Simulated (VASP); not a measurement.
# Al (I4/mmm) in VASP: notebook, part 2 of 2

VASP 6.6.1.

## (4) Electric field gradients, PBEsol (equal xx and yy strain of -3 %)

Contents of INCAR:

```
SYSTEM = Al
ALGO     = Normal         ! electronic algorithm
EDIFF    = 1E-8           ! SCF threshold, eV
ENCUT    = 400            ! plane-wave cutoff, eV
GGA      = PS             ! functional
GGA_COMPAT= .False.      
ISIF     = 2              ! what is computed and relaxed
ISMEAR   = -1             ! smearing method
LASPH    = .True.         ! aspherical terms in the spheres
LCHARG   = .False.        ! write CHGCAR
LEFG     = .True.       
LREAL    = .False.        ! projectors in reciprocal space
LWAVE    = .False.        ! write WAVECAR
NBANDS   = 8              ! bands
NELM     = 120            ! most SCF steps
PREC     = Accurate       ! precision mode
SIGMA    = 0.05           ! smearing width, eV
```

Contents of KPOINTS:

```
k-points
0
Gamma
  14 14 14
  0 0 0
```

Contents of POSCAR:

```
Al
1.0
    0.0000000000      1.9632606000      2.0239800000
    1.9632606000      0.0000000000      2.0239800000
    1.9632606000      1.9632606000      0.0000000000
Al
1
Direct
    0.0000000000      0.0000000000      0.0000000000
```

Potentials or basis: VASP PAW PBE potentials, release 64 (Al).

Command:

```sh
> cat potpaw_PBE.64/Al/POTCAR > POTCAR
> mpirun -np 1 vasp_std > vasp.out
```

OUTCAR:

```text
SYSTEM = Al
   EDIFF = 1E-8
   ENCUT = 400
   GGA = PS
   ISIF = 2
   ISMEAR = -1
   LASPH = .True.
   LREAL = .False.
   NELM = 120
   PREC = Accurate

 ion  position               nearest neighbor table
   1  0.000  0.000  0.000-

  LATTYP: Found a body centered tetragonal cell.
 ALAT       =     2.7764697670
 C/A-ratio  =     1.4579521262

  Lattice vectors:

 A1 = (  -1.9632606000,   0.0000000000,   2.0239800000)
 A2 = (   1.9632606000,   0.0000000000,   2.0239800000)
 A3 = (   0.0000000000,   1.9632606000,  -2.0239800000)

Analysis of symmetry for initial positions (statically):
[... 467 lines left out ...]

  FREE ENERGIE OF THE ION-ELECTRON SYSTEM (eV)
  ---------------------------------------------------
  free  energy   TOTEN  =        -4.0792833916 eV

  energy  without entropy=       -4.0754443050  energy(sigma->0) =       -4.07736385

 Electric field gradients (V/A^2)
---------------------------------------------------------------------
 ion       V_xx      V_yy      V_zz      V_xy      V_xz      V_yz
---------------------------------------------------------------------
   1      -0.813    -0.813     1.626     0.000    -0.000    -0.000
---------------------------------------------------------------------

 Electric field gradients after diagonalization (V/A^2)
 (convention: |V_zz| > |V_xx| > |V_yy|)
----------------------------------------------------------------------
 ion       V_xx      V_yy      V_zz     asymmetry (V_yy - V_xx)/ V_zz
----------------------------------------------------------------------
   1      -0.813    -0.813     1.626       0.000
----------------------------------------------------------------------

           NMR quadrupolar parameters

 Cq : quadrupolar parameter    Cq=e*Q*V_zz/h
 eta: asymmetry parameters     (V_yy - V_xx)/ V_zz
 Q  : nuclear electric quadrupole moment in mb (millibarn)
----------------------------------------------------------------------
 ion       Cq(MHz)       eta       Q (mb)
----------------------------------------------------------------------
   1       0.004       0.000       1.000
----------------------------------------------------------------------
```

stdout:

```text
POSCAR found type information on POSCAR Al
 POSCAR found :  1 types and       1 ions
 scaLAPACK will be used
 -----------------------------------------------------------------------------
|                                                                             |
|                                                                             |
|     You enforced a specific xc type in the INCAR file but a different       |
|     I HOPE YOU KNOW WHAT YOU ARE DOING!                                     |
|                                                                             |
 -----------------------------------------------------------------------------

 LDA part: xc-table for (Slater+PW92), standard interpolation
 POSCAR, INCAR and KPOINTS ok, starting setup
 FFT: planning ... GRIDC
 FFT: planning ... GRID_SOFT
 FFT: planning ... GRID
 WAVECAR not read
 entering main loop
ion   1
```

It used 21 s of CPU time on 1 thread of Intel Xeon 8481C (shared host).

What came out:

| Quantity | Value |
| --- | --- |
| Free energy | -4.0793 eV |
| Pressure | 3.2 GPa |
| Band gap on the k mesh | zero (an odd number of electrons rules out a gap without spin polarisation) |
| Largest electric field gradient by atom | Al +1.6 V/Å² |

Stress tensor (GPa, compression positive):
```
3.85 0.00 0.00
0.00 3.85 0.00
0.00 0.00 1.92
```

Levels at points of the mesh, in eV from the Fermi level:
```tsv
k point	band 1	band 2	band 3	band 4
(0.00, 0.00, 0.00)	-11.50	12.72	13.06	13.06
(0.50, 0.00, 0.00)	-4.79	-4.43	11.34	11.57
(0.50, 0.50, 0.00)	-3.33	-2.02	5.53	6.27
(0.50, 0.00, 0.50)	-2.87	-1.39	5.18	5.59
```

Electric field gradients, principal values (V/Å²):
```tsv
atom	least	middle	greatest (by size)
1 Al	-0.813	-0.813	1.626
```

Caveat: the cell differs from its parent crystal (equal xx and yy strain of -3 %); the cell stands under pressure; without QUAD_EFG the Cq values of the log hold for a quadrupole moment of 1 mb, not for the nuclei; the PAW data sets were made with another functional, which shifts forces and pressure a little.

## (5) The runs side by side

| cell | gap on the mesh (eV) | pressure (GPa) |
| --- | --- | --- |
| a = 2.834, b = 2.834, c = 2.805 Å, angles 60.3, 60.3, 59.3°, 1 atom | none | 1.2 |
| a = 2.877, b = 2.877, c = 2.891 Å, angles 59.8, 59.8, 60.3°, 1 atom | none | -3.4 |
| a = 2.820, b = 2.820, c = 2.776 Å, angles 60.5, 60.5, 59.0°, 1 atom | none | 3.2 |

Alike in all rows: task electric field gradients; level PBEsol; potentials or basis VASP PAW PBE potentials, release 64 (Al); no spin polarisation; k mesh 14 × 14 × 14; cutoff (eV) 400; smearing fermi-dirac 0.05 eV.

Caveats: the PAW data sets were made with another functional, which shifts forces and pressure a little; the cell stands under tension (at least some runs); the cell stands under pressure (at least some runs).

Absolute energies hang on the potentials; compare differences alone.
